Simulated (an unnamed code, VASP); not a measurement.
## InSe2 in VASP and in the unnamed code

```xyz
6
Lattice="3.8328 0.0000 0.0000 0.0000 3.8328 0.0000 0.0000 0.0000 9.3405" Properties=species:S:1:pos:R:3 pbc="T T T"
In    0.0000    1.9164    6.2111
In    1.9164    0.0000    2.3794
Se    0.0000    1.9164    3.4279
Se    1.9164    0.0000    5.9127
Se    0.0000    0.0000    0.0000
Se    1.9164    1.9164    0.0000
```

Change from the starting cell: all In atoms moved +0.375 Å, as atom 1 towards its neighbour atom 3 (Se) at 3.158 Å.

Alike in both runs: task single point; functional PBEsol; k mesh 12 × 12 × 6; occupations gaussian, width 0.15 eV; no spin polarisation.

|  | VASP | unnamed code |
| --- | --- | --- |
| version | VASP 6.6.1 | unnamed code |
| potentials or method | VASP PAW PBE potentials, release 64 (In_d, Se) | scalar-relativistic, plane waves, PAW |
| plane-wave cutoff (eV) | 520 | 420 |
| valence electrons in the cell | 50 | 90 |

|  | VASP | unnamed code | unnamed code less VASP |
| --- | --- | --- | --- |
| gap on the k mesh at the Fermi level (eV) | none | none | - |
| pressure (GPa) | 1.0 | 0.9 | -0.08 |
| traceless stress, the component that is largest in VASP (GPa) | 0.62 | 0.66 | +0.036 |
| rms of the force components (eV/Å) | 0.228 | 0.227 | -0.0015 |

VASP's potentials were made for PBE, not for PBEsol. Atom by atom the forces differ by 0.002 eV/Å (rms over components). A gap of «none» marks a metal or a gap that the smearing closes. VASP's potentials hold 50 valence electrons a cell and the unnamed code's 90, so a difference there can come from the potentials and not from the codes.

Run times:

- unnamed code: 84 s of wall time on 1 thread of an Arm Neoverse V1, started by `dft run input.yaml --threads 1 --pin off --max-ram 2560MiB --backend cpu --events-out ev --progress --plain --runs-dir out`.

Each time is that of a single run on a host shared with other jobs, which can slow it. A time includes anything else that the run computed. The unnamed code was a development build.
